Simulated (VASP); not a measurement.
The system is Zn2CdSe3.

```
Zn Cd Se
1.0
     4.12648   -0.05127    0.03421
    -2.10764    3.66482    0.01232
     0.16963    0.16846   20.51420
Zn Cd Se
4 2 6
Direct
  0.32863 0.65858 0.99680
  0.33269 0.65304 0.33934
  0.66695 0.35653 0.50192
  0.64905 0.33259 0.83770
  0.34284 0.66294 0.67078
  0.66473 0.33344 0.17107
  0.31868 0.65525 0.11640
  0.34199 0.66802 0.45751
  0.32448 0.64799 0.79696
  0.66693 0.34071 0.30015
  0.69230 0.34875 0.61938
  0.67072 0.34215 0.96198
```

```yaml
Program: VASP 6.6.1
Task: relaxation of cell and atoms
Functional: PBE
Potentials_or_basis: VASP PAW PBE potentials, release 64 (Zn, Cd, Se)
Cutoff: 500 eV
k_mesh: 6 × 6 × 1
Occupations: gaussian, width 0.1 eV
Spin: no spin polarisation
```

At the start: pressure 0.3 GPa; volume 25.66 Å³/atom.

**Question.** How do energy, volume and symmetry change on relaxing?

**Answer.** Over 12 steps the energy falls by 19.5 meV/atom; space group P1 (No. 1, to 0.1 Å) before, Cmc2_1 (No. 36, to 0.1 Å).

Step by step:
```csv
step,energy change (eV),largest force (eV/Å),pressure (GPa),volume (Å³)
1,0.0000,0.7190,0.33,307.97
2,-0.1732,0.3713,-0.34,310.30
3,-0.1922,0.2612,-0.54,311.35
4,-0.2181,0.1706,0.10,307.44
5,-0.2198,0.1420,0.32,306.20
6,-0.2294,0.0893,0.06,307.62
7,-0.2305,0.0787,-0.06,308.33
8,-0.2329,0.0464,-0.03,308.09
9,-0.2333,0.0531,-0.01,307.92
10,-0.2341,0.0343,0.02,307.77
11,-0.2342,0.0342,0.03,307.71
12,-0.2346,0.0219,-0.02,308.01
```

Final structure:
```yaml
crystal:
  lattice:
    - [4.15406, 0.00429, -0.00216]
    - [-2.07397, 3.59677, -0.00066]
    - [-0.00972, -0.01345, 20.60251]
  atoms:
    - { symbol: Zn, position: [0.33082, 0.66563, 0.99735] }
    - { symbol: Zn, position: [0.33375, 0.66493, 0.33899] }
    - { symbol: Zn, position: [0.67194, 0.34402, 0.49783] }
    - { symbol: Zn, position: [0.65709, 0.32625, 0.83857] }
    - { symbol: Cd, position: [0.34733, 0.67173, 0.67074] }
    - { symbol: Cd, position: [0.66033, 0.32864, 0.17045] }
    - { symbol: Se, position: [0.32616, 0.66229, 0.11780] }
    - { symbol: Se, position: [0.33779, 0.67611, 0.45989] }
    - { symbol: Se, position: [0.32446, 0.66006, 0.80033] }
    - { symbol: Se, position: [0.66658, 0.33114, 0.30040] }
    - { symbol: Se, position: [0.67996, 0.33770, 0.61826] }
    - { symbol: Se, position: [0.66380, 0.33148, 0.95939] }
```

Time and hardware: the PBE cell relaxation behind this (12 atoms in its input) took 87 min of wall time on one MPI rank of Intel Xeon Platinum 8259CL (Skylake/Cascade Lake). The command was `mpirun -np 1 vasp_std > vasp.out`. The host was shared, so the time is rough.
